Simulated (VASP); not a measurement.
A run of VASP 6.6.1 is set up as follows.

POSCAR

```
Sb
1.0
    2.1542000000      1.2437279499      3.7580000000
   -2.1542000000      1.2437279499      3.7580000000
    0.0000000000     -2.4874558998      3.7580000000
Sb
2
Direct
    0.2334900000      0.2334900000      0.2334900000
    0.7665100000      0.7665100000      0.7665100000
```

File INCAR.step1:

```
ALGO     = Normal         # electronic algorithm
EDIFF    = 1E-5           # SCF threshold, eV
ENCUT    = 440            # plane-wave cutoff, eV
GGA      = PE             # functional
GGA_COMPAT= F            
ISMEAR   = -1             # smearing method
LASPH    = T              # aspherical terms in the spheres
LCHARG   = F              # write CHGCAR
LREAL    = F              # projectors in reciprocal space
LWAVE    = T              # write WAVECAR
NBANDS   = 12             # bands
NELM     = 120            # most SCF steps
PREC     = Accurate       # precision mode
SIGMA    = 0.05           # smearing width, eV
```

File INCAR.step2:

```
ALGO     = Normal         # electronic algorithm
EDIFF    = 1E-8           # SCF threshold, eV
ENCUT    = 440            # plane-wave cutoff, eV
GGA_COMPAT= F            
ISIF     = 2              # what is computed and relaxed
ISMEAR   = -1             # smearing method
ISTART   = 1            
LASPH    = T              # aspherical terms in the spheres
LCHARG   = F              # write CHGCAR
LEFG     = T            
LMIXTAU  = T            
LREAL    = F              # projectors in reciprocal space
LWAVE    = F              # write WAVECAR
METAGGA  = R2SCAN         # meta-GGA
NBANDS   = 12             # bands
NELM     = 120            # most SCF steps
PREC     = Accurate       # precision mode
SIGMA    = 0.05           # smearing width, eV
```

KPOINTS

```
k-points
0
Gamma
  9 9 9
```

Potentials or basis: VASP PAW PBE potentials, release 64 (Sb).

Launch:

```sh
$ cat potpaw_PBE.64/Sb/POTCAR > POTCAR
$ cp INCAR.step1 INCAR
$ mpirun -np 1 vasp_std > vasp.out
$ cp INCAR.step2 INCAR
$ mpirun -np 1 vasp_std > vasp.out
```

**Question.** What does it give for the pressure?

**Answer.** 1.8 GPa.

**Question.** What does it give for the largest force?

**Answer.** 0.062 eV/Å.

Forces in eV/Å, atoms in the order of the input:
```
Sb   0.000  0.000  0.062
Sb   0.000  0.000 -0.062
```

Caveat: without QUAD_EFG the Cq values of the log hold for a quadrupole moment of 1 mb, not for the nuclei; the PAW data sets were made with another functional, which shifts forces and pressure a little.

Cost: the VASP run behind this (2 atoms in its input) needed 2.4 min (wall time) on one MPI rank of Intel Xeon 8481C. The host was shared with other jobs, which can slow a run.
